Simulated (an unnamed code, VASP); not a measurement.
Al25Cu: VASP beside the unnamed code

```
Cu Al
1.0
     0.00000    5.97412    5.97412
     5.97412    0.00000    5.97412
     5.97412    5.97412    0.00000
Cu Al
1 25
Direct
  0.00000 0.00000 0.16667
  0.00000 0.00000 0.66667
  0.00940 0.33590 0.99401
  0.00362 0.32997 0.33175
  0.00362 0.32997 0.66799
  0.99638 0.67003 0.00158
  0.99060 0.66410 0.33932
  0.99638 0.67003 0.66534
  0.33590 0.00940 0.99401
  0.32997 0.00362 0.33175
  0.32997 0.00362 0.66799
  0.34017 0.34017 0.99456
  0.34289 0.34289 0.32378
  0.34017 0.34017 0.65843
  0.31436 0.68564 0.00214
  0.31436 0.68564 0.33119
  0.33124 0.66876 0.66667
  0.67003 0.99638 0.00158
  0.66410 0.99060 0.33932
  0.67003 0.99638 0.66534
  0.68564 0.31436 0.00214
  0.68564 0.31436 0.33119
  0.66876 0.33124 0.66667
  0.65711 0.65711 0.00956
  0.65983 0.65983 0.33878
  0.65983 0.65983 0.67491
```

Alike in both runs: functional LDA; k mesh 4 × 4 × 4; occupations methfessel-paxton of order 1, width 0.1 eV; no spin polarisation.

The unnamed code relaxed the structure, and its values are those at the end. VASP's run is a single point on that final structure, the one shown.

```csv
,VASP,unnamed code
version,VASP 6.6.1,unnamed code
potentials or method,"VASP PAW LDA potentials, release 64 (Cu, Al)","scalar-relativistic, plane waves, PAW"
plane-wave cutoff (eV),520,420
valence electrons in the cell,86,94
```

The unnamed code gave:

| Item | Value |
| --- | --- |
| gap on the k mesh at the Fermi level (eV) | none |
| rms of the force components (eV/Å) | 0.006 |

Q: What did VASP give for the same quantities?

A: gap on the k mesh at the Fermi level (eV): none; rms of the force components (eV/Å): 0.008.

LDA's correlation is that of Perdew and Zunger in VASP and of Perdew and Wang (1992) in the unnamed code. A gap of «none» marks a metal or a gap that the smearing closes. VASP's potentials hold 86 valence electrons a cell and the unnamed code's 94, so a difference there can come from the potentials and not from the codes.

Time and hardware:

|  | VASP | unnamed code |
| --- | --- | --- |
| wall time | not given | 40 s |
| run on | 1 core | 4 threads |
| processor | virtual AMD Turin | Intel Xeon Platinum 8259CL (Skylake/Cascade Lake) |
| launch command | `mpirun -np 1 vasp_std > vasp.out` | `dft run input.yaml --threads 4 --pin off --max-ram 14336MiB --backend cpu --events-out ev --progress --plain --runs-dir out` |

Each time is that of a single run on a shared host, so it is rough. The unnamed code's time covers its whole relaxation, of 4 steps. The unnamed code was a development build. These times show the scale of the cost.
